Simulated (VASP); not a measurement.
# BN (P6_3/mmc) in VASP: single point with r2SCANh

Aim: the single point of BN with r2SCANh.

Program: VASP 6.6.1. These are calculated values, not measurements. Logs are shortened: lines on timing, memory, paths and dates and some standing lists are left out, and cuts for length are marked.

## Step 1: The cell of the first run

Symmetry: P6_3/mmc, No. 194, hexagonal system. Conventional cell: a = 2.488 Å, b = 2.488 Å, c = 6.495 Å, α = 90.00°, β = 90.00°, γ = 120.00°. B (site symmetry -6m2) has 3 N at 1.44 Å within 1.9 Å. Within 1.9 Å of N (site symmetry -6m2) lie 3 B at 1.44 Å.

## Step 2: Single point, r2SCANh

Contents of POSCAR:

```
BN
1.0
    7.4650312844      0.0000000000      0.0000000000
   -3.7325156422      6.4649067324      0.0000000000
    0.0000000000      0.0000000000      6.4954828762
B N
18 18
Direct
    0.1111111111      0.2222222222      0.2500000000
    0.2222222222      0.1111111111      0.7500000000
    0.1111111111      0.5555555556      0.2500000000
    0.2222222222      0.4444444444      0.7500000000
    0.1111111111      0.8888888889      0.2500000000
    0.2222222222      0.7777777778      0.7500000000
    0.4444444444      0.2222222222      0.2500000000
    0.5555555556      0.1111111111      0.7500000000
    0.4444444444      0.5555555556      0.2500000000
    0.5555555556      0.4444444444      0.7500000000
    0.4444444444      0.8888888889      0.2500000000
    0.5555555556      0.7777777778      0.7500000000
    0.7777777778      0.2222222222      0.2500000000
    0.8888888889      0.1111111111      0.7500000000
    0.7777777778      0.5555555556      0.2500000000
    0.8888888889      0.4444444444      0.7500000000
    0.7777777778      0.8888888889      0.2500000000
    0.8888888889      0.7777777778      0.7500000000
    0.1111111111      0.2222222222      0.7500000000
    0.2222222222      0.1111111111      0.2500000000
    0.1111111111      0.5555555556      0.7500000000
    0.2222222222      0.4444444444      0.2500000000
    0.1111111111      0.8888888889      0.7500000000
    0.2222222222      0.7777777778      0.2500000000
    0.4444444444      0.2222222222      0.7500000000
    0.5555555556      0.1111111111      0.2500000000
    0.4444444444      0.5555555556      0.7500000000
    0.5555555556      0.4444444444      0.2500000000
    0.4444444444      0.8888888889      0.7500000000
    0.5555555556      0.7777777778      0.2500000000
    0.7777777778      0.2222222222      0.7500000000
    0.8888888889      0.1111111111      0.2500000000
    0.7777777778      0.5555555556      0.7500000000
    0.8888888889      0.4444444444      0.2500000000
    0.7777777778      0.8888888889      0.7500000000
    0.8888888889      0.7777777778      0.2500000000
```

Contents of INCAR.step1:

```
ALGO     = Normal         # electronic algorithm
EDIFF    = 1E-5           # SCF threshold, eV
ENCUT    = 580            # plane-wave cutoff, eV
GGA      = PE             # functional
GGA_COMPAT= F            
ISIF     = 2              # what is computed and relaxed
ISMEAR   = 0              # smearing method
LASPH    = T              # aspherical terms in the spheres
LCHARG   = F              # write CHGCAR
LREAL    = Auto         
LWAVE    = T              # write WAVECAR
NBANDS   = 96             # bands
NELM     = 120            # most SCF steps
PREC     = Accurate       # precision mode
SIGMA    = 0.01           # smearing width, eV
```

Contents of INCAR.step2:

```
AEXX     = 0.1            # exact-exchange fraction
ALGO     = Normal         # electronic algorithm
EDIFF    = 1E-6           # SCF threshold, eV
ENCUT    = 580            # plane-wave cutoff, eV
GGA_COMPAT= F            
ISIF     = 2              # what is computed and relaxed
ISMEAR   = 0              # smearing method
ISTART   = 1            
LASPH    = T              # aspherical terms in the spheres
LCHARG   = F              # write CHGCAR
LHFCALC  = T              # exact exchange
LMIXTAU  = T            
LREAL    = Auto         
LWAVE    = F              # write WAVECAR
METAGGA  = R2SCAN         # meta-GGA
NBANDS   = 96             # bands
NELM     = 120            # most SCF steps
PREC     = Accurate       # precision mode
PRECFOCK = Fast         
SIGMA    = 0.01           # smearing width, eV
```

Contents of KPOINTS:

```
k-points
0
Gamma
  1 1 1
```

Potentials or basis: VASP PAW PBE potentials, release 64 (B, N).

Command:

```console
$ cat potpaw_PBE.64/B/POTCAR potpaw_PBE.64/N/POTCAR > POTCAR
$ cp INCAR.step1 INCAR
$ mpirun -np 1 vasp_gam > vasp.out
$ cp INCAR.step2 INCAR
$ mpirun -np 1 vasp_gam > vasp.out
```

OUTCAR:

```text
AEXX = 0.1
   EDIFF = 1E-6
   ENCUT = 580
   ISIF = 2
   ISMEAR = 0
   ISTART = 1
   LASPH = T
   LHFCALC = T
   LREAL = Auto
   METAGGA = R2SCAN
   NELM = 120
   PREC = Accurate
   PRECFOCK = Fast

 ion  position               nearest neighbor table
   1  0.111  0.222  0.250-  20 1.44  32 1.44  22 1.44
   2  0.222  0.111  0.750-  25 1.44  19 1.44  23 1.44
   3  0.111  0.556  0.250-  34 1.44  24 1.44  22 1.44
   4  0.222  0.444  0.750-  27 1.44  19 1.44  21 1.44
   5  0.111  0.889  0.250-  24 1.44  36 1.44  20 1.44
   6  0.222  0.778  0.750-  29 1.44  23 1.44  21 1.44
[... 28 lines left out ...]
  35  0.778  0.889  0.750-  12 1.44  18 1.44  14 1.44
  36  0.889  0.778  0.250-   5 1.44  17 1.44  15 1.44

  LATTYP: Found a hexagonal cell.
 ALAT       =     7.4650312844
 C/A-ratio  =     0.8701213202

  Lattice vectors:

 A1 = (   7.4650312844,   0.0000000000,   0.0000000000)
 A2 = (  -3.7325156422,   6.4649067324,   0.0000000000)
 A3 = (   0.0000000000,   0.0000000000,   6.4954828762)

Analysis of symmetry for initial positions (statically):
=====================================================================
 Subroutine PRICEL returns following result:

  LATTYP: Found a hexagonal cell.
 ALAT       =     2.4883437612
 C/A-ratio  =     2.6103639607

  Lattice vectors:

 A1 = (   2.4883437612,   0.0000000000,   0.0000000000)
 A2 = (  -1.2441718806,   2.1549689106,   0.0000000000)
 A3 = (   0.0000000000,   0.0000000000,   6.4954828762)

   9 primitive cells build up your supercell.

 Routine SETGRP: Setting up the symmetry group for a
 hexagonal supercell.

 Subroutine GETGRP returns: Found 24 space group operations
 (whereof 12 operations were pure point group operations)
 out of a pool of 24 trial point group operations.

The static configuration has the point symmetry D_3d.
 The point group associated with its full space group is D_6h.

Analysis of symmetry for dynamics (positions and initial velocities):
=====================================================================
 Subroutine PRICEL returns following result:

  LATTYP: Found a hexagonal cell.
 ALAT       =     2.4883437612
 C/A-ratio  =     2.6103639607

  Lattice vectors:

 A1 = (   2.4883437612,   0.0000000000,   0.0000000000)
 A2 = (  -1.2441718806,   2.1549689106,   0.0000000000)
 A3 = (   0.0000000000,   0.0000000000,   6.4954828762)

   9 primitive cells build up your supercell.

 Routine SETGRP: Setting up the symmetry group for a
 hexagonal supercell.

 Subroutine GETGRP returns: Found 24 space group operations
 (whereof 12 operations were pure point group operations)
 out of a pool of 24 trial point group operations.

The dynamic configuration has the point symmetry D_3d.
 The point group associated with its full space group is D_6h.

 Subroutine INISYM returns: Found 24 space group operations
 (whereof 12 operations are pure point group operations),
 and found     9 'primitive' translations

----------------------------------------------------------------------------------------

                                     Primitive cell

  volume of cell :      34.8308

  direct lattice vectors                    reciprocal lattice vectors
     2.488343761  0.000000000  0.000000000     0.401873734  0.232021909  0.000000000
    -1.244171881  2.154968911  0.000000000     0.000000000  0.464043818  0.000000000
     0.000000000  0.000000000  6.495482876     0.000000000  0.000000000  0.153953142

  length of vectors
     2.488343761  2.488343761  6.495482876     0.464043818  0.464043818  0.153953142

  position of ions in fractional coordinates (direct lattice)
     0.333333333  0.666666667  0.250000000
     0.666666667  0.333333333  0.750000000
     0.333333333  0.666666667  0.750000000
     0.666666667  0.333333333  0.250000000

  ion indices of the primitive-cell ions
   primitive index   ion index
                 1           1
                 2           2
                 3          19
                 4          20

----------------------------------------------------------------------------------------

 KPOINTS: k-points

Automatic generation of k-mesh.
 Grid dimensions read from file:
 generate k-points for:    1    1    1

 Generating k-lattice:

  Cartesian coordinates                     Fractional coordinates (reciprocal lattice)
     0.133957911  0.077340636  0.000000000     1.000000000 -0.000000000  0.000000000
     0.000000000  0.154681273  0.000000000     0.000000000  1.000000000  0.000000000
     0.000000000  0.000000000  0.153953142     0.000000000  0.000000000  1.000000000

  Length of vectors
     0.154681273  0.154681273  0.153953142

  Shift w.r.t. Gamma in fractional coordinates (k-lattice)
     0.000000000  0.000000000  0.000000000

 Subroutine IBZKPT returns following result:
 ===========================================

 Found      1 irreducible k-points:

 Following reciprocal coordinates:
            Coordinates               Weight
  0.000000  0.000000  0.000000      1.000000
   k-points           NKPTS =      1   k-points in BZ     NKDIM =      1   number of bands    NBANDS=     96
   number of dos      NEDOS =    301   number of ions     NIONS =     36
   total plane-waves  NPLWV = 194400
   dimension x,y,z NGX =    60 NGY =   60 NGZ =   54
   dimension x,y,z NGXF=   120 NGYF=  120 NGZF=  108
   ions per type =              18  18
   NGX,Y,Z   is equivalent  to a cutoff of  13.36, 13.36, 13.82 a.u.
   NGXF,Y,Z  is equivalent  to a cutoff of  26.72, 26.72, 27.64 a.u.
 SYSTEM =  unknown system
   PREC   = accura    normal or accurate (medium, high low for compatibility)
   ISTART =      1    job   : 0-new  1-cont  2-samecut
   ICHARG =      0    charge: 1-file 2-atom 10-const
   ISPIN  =      1    spin polarized calculation?
   LNONCOLLINEAR =      F non collinear calculations
   LSORBIT =      F    spin-orbit coupling
   LASPH  =      T    aspherical Exc in radial PAW
   ENCUT  =  580.0 eV  42.63 Ry    6.53 a.u.  14.66 14.66 12.76*2*pi/ulx,y,z
   NELM   =    120;   NELMIN=  2; NELMDL=  0     # of ELM steps
   EDIFF  = 0.1E-05   stopping-criterion for ELM
   LREAL  =      T    real-space projection
   EDIFFG = 0.1E-04   stopping-criterion for IOM
   NSW    =      0    number of steps for IOM
   IBRION =     -1    ionic relax: 0-MD 1-quasi-New 2-CG
   NFREE  =      0    steps in history (QN), initial steepest desc. (CG)
   ISIF   =      2    stress and relaxation
   ISYM   =      3    0-nonsym 1-usesym 2-fastsym
   POTIM  = 0.5000    time-step for ionic-motion
   TEBEG  =    0.0;   TEEND  =   0.0 temperature during run
   PSTRESS=    0.0 pullay stress
   NELECT =     144.0000    total number of electrons
   NUPDOWN=      -1.0000    fix difference up-down
   EMIN   =  10.00;   EMAX   =-10.00  energy-range for DOS
   EFERMI =   0.00;   METHOD = LEGACY
   ISMEAR =     0;   SIGMA  =   0.01  broadening in eV -4-tet -1-fermi 0-gaus
   EFERMI_NEDOS =   21; number of points for ismear=-14 and -15
   IALGO  =     38    algorithm
   IMIX   =      1    mixing-type and parameters
     AMIX     =   0.40;   BMIX     =  1.00
     AMIX_MAG =   1.60;   BMIX_MAG =  1.00
  volume/ion in A,a.u.               =       8.71        58.76
  Fermi-wavevector in a.u.,A,eV,Ry     =   1.263166  2.387038 21.709310  1.595589
  Thomas-Fermi vector in A             =   2.396537
   LORBIT       =      0    0 simple, 1 ext, 2 COOP (PROOUT), +10 PAW based schemes
   METAGGA = R2SCAN    functional components
   LHFCALC =     T    Hartree Fock is set to
   PRECFOCK=fast      Normal, Fast or Accurate (Low or Medium for compatibility)
   ENCUT4O =  -1.0   cutoff for four orbital integrals eV
   NKREDX  =     1    reduce k-point grid by
   NKREDY  =     1    reduce k-point grid by
   NKREDZ  =     1    reduce k-point grid by
   AEXX    =    0.1000 exact exchange contribution
   HFSCREEN=    0.0000 screening length (either q_TF or 0.3 A-1)
   HFSCREENC=   0.0000 screening length for correlation (either q_TF or 0.3 A-1)
   ENCUTFOCK=  -1.0 apply spherical cutoff to Coloumb kernel
   IVDW    =     0    specifies the selected vdW correction
   LEPSILON=     F    determine dielectric tensor
   LRPA    =     F    only Hartree local field effects (RPA)
 non-spin polarized calculation
 Gauss-broadening in eV      SIGMA  =   0.01
  energy-cutoff  :      580.00
  volume of cell :      313.48
 maximum number of plane-waves:      4996
 NGX is ok and might be reduce to    60

 number of electron     143.9999978 magnetization

 Free energy of the ion-electron system (eV)
  ---------------------------------------------------
  ext. energy  EPLUGINS =         0.00000000
  ---------------------------------------------------
  free energy    TOTEN  =      -369.08884622 eV

  energy without entropy =     -369.08884622  energy(sigma->0) =     -369.08884622

 E-fermi :   1.8591     XC(G=0):  -9.9428

 val. band max:        1.7559524842   @ k =   0.0000   0.0000   0.0000
 cond. band min:       8.3392349334   @ k =   0.0000   0.0000   0.0000
 fundamental gap:      6.5832824492
 Fermi energy:         1.8591479904

 k-point     1 :       0.0000    0.0000    0.0000
  band No.  band energies     occupation
      1     -17.6221      2.00000
      2     -17.2679      2.00000
      3     -15.4650      2.00000
      4     -15.4650      2.00000
      5     -15.4650      2.00000
      6     -15.4650      2.00000
[... 76 lines left out ...]
     83      10.3347      0.00000
     84      11.4165      0.00000
 [bands above 84 left out]

------------------------ aborting loop because EDIFF is reached ----------------------------------------

  FORCE on cell =-STRESS in cart. coord.  units (eV):
  Direction    XX          YY          ZZ          XY          YZ          ZX
  --------------------------------------------------------------------------------------
  -------------------------------------------------------------------------------------
  Total        8.0283661      8.0283661      7.9811342     -0.0000000     -0.0000000      0.0000000
  in kB       41.0329191     41.0329191     40.7915171     -0.0000000     -0.0000000      0.0000000
  external PRESSURE =      40.9524518 kB  Pullay stress =       0.0000000 kB

 VOLUME and BASIS-vectors are now :
 -----------------------------------------------------------------------------
  energy-cutoff  :      580.00
  volume of cell :      313.48
      direct lattice vectors                 reciprocal lattice vectors
     7.465031284  0.000000000  0.000000000     0.133957911  0.077340636  0.000000000
    -3.732515642  6.464906732  0.000000000     0.000000000  0.154681273  0.000000000
     0.000000000  0.000000000  6.495482876     0.000000000  0.000000000  0.153953142

 POSITION                                       TOTAL-FORCE (eV/Angst)
 -----------------------------------------------------------------------------------
      0.00000      1.43665      1.62387        -0.000000      0.000000     -0.000000
      1.24417      0.71832      4.87161        -0.000000     -0.000000      0.000000
     -1.24417      3.59161      1.62387        -0.000000      0.000000      0.000000
      0.00000      2.87329      4.87161        -0.000000     -0.000000     -0.000000
     -2.48834      5.74658      1.62387        -0.000000     -0.000000      0.000000
     -1.24417      5.02826      4.87161         0.000000     -0.000000      0.000000
[... 28 lines left out ...]
      2.48834      5.74658      4.87161         0.000000     -0.000000     -0.000000
      3.73252      5.02826      1.62387        -0.000000     -0.000000     -0.000000
 -----------------------------------------------------------------------------------
    total drift:                                0.000000      0.000000      0.000000

  FREE ENERGIE OF THE ION-ELECTRON SYSTEM (eV)
  ---------------------------------------------------
  free  energy   TOTEN  =      -369.0888462222 eV

  energy  without entropy=     -369.0888462222  energy(sigma->0) =     -369.08884622
```

Run time: 8.4 min. Hardware: 1 thread of Intel Xeon (Emerald Rapids), shared host; peak memory 0.55 GiB.

What came out:

```yaml
Free_energy: -369.0888 eV
Pressure: 4.1 GPa
Band_gap_on_the_k_mesh: 6.58 eV
```

Levels at points of the mesh, in eV from the valence-band top:
```tsv
k point	band 70	band 71	band 72	band 73	band 74	band 75
(0.00, 0.00, 0.00)	0.00	0.00	0.00	6.58	6.58	6.58
```

Caveat: the k points lie up to 0.97 Å⁻¹ apart; the PAW data sets were made with another functional, which shifts forces and pressure a little. A k mesh can miss the band edges.
